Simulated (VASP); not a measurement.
Runs of VASP 6.6.1 on CuO. It takes space group C2/c (No. 15, monoclinic). Conventional cell: a = 4.684 Å, b = 3.423 Å, c = 5.129 Å, α = 90.00°, β = 99.54°, γ = 90.00°. Cu (site symmetry -1) has 4 O at 1.95 to 1.96 Å within 2.6 Å. Within 3.0 Å of O (site symmetry 2) lie 6 Cu at 1.95 to 2.78 Å and 6 O at 2.62 to 2.90 Å. 

```tsv
spin	fixed moment (μB)	pressure (GPa)	moment (μB)	largest force (eV/Å)
collinear, ferromagnetic start	1.8	-10.9	1.80	0.31
collinear, ferromagnetic start	2.2	(a)	2.20	0.23
collinear, ferromagnetic start	2.0	-10.7	2.00	0.28
collinear	-	-11.6	(b)	0.27
```

Alike in all rows: task single point; level LDA+U; potentials or basis VASP PAW LDA potentials, release 64 (Cu, O); Cu d U = 4.0 eV; cell as given; k mesh 7 × 7 × 4; cutoff (eV) 600; smearing gaussian 0.05 eV.

Problem. Estimate the missing entries.

Solution. (a) -8.6; (b) 0.00.

Caveats: the total moment is fixed, so each spin has its own Fermi level and the state may be an excited one (at least some runs); the stress differs along the axes, from -13 to -7 GPa (at least some runs); the cell stands under tension (at least some runs); the stress differs along the axes, from -14 to -8 GPa (at least some runs).

Run times: 4 timed runs behind this (LDA+U single point; inputs of 4 atoms) took 3.1 to 4.7 min of wall time each, on one MPI rank of virtual AMD Turin. Launch command: `mpirun -np 1 vasp_std > vasp.out`. The hosts were shared, so the times are rough.
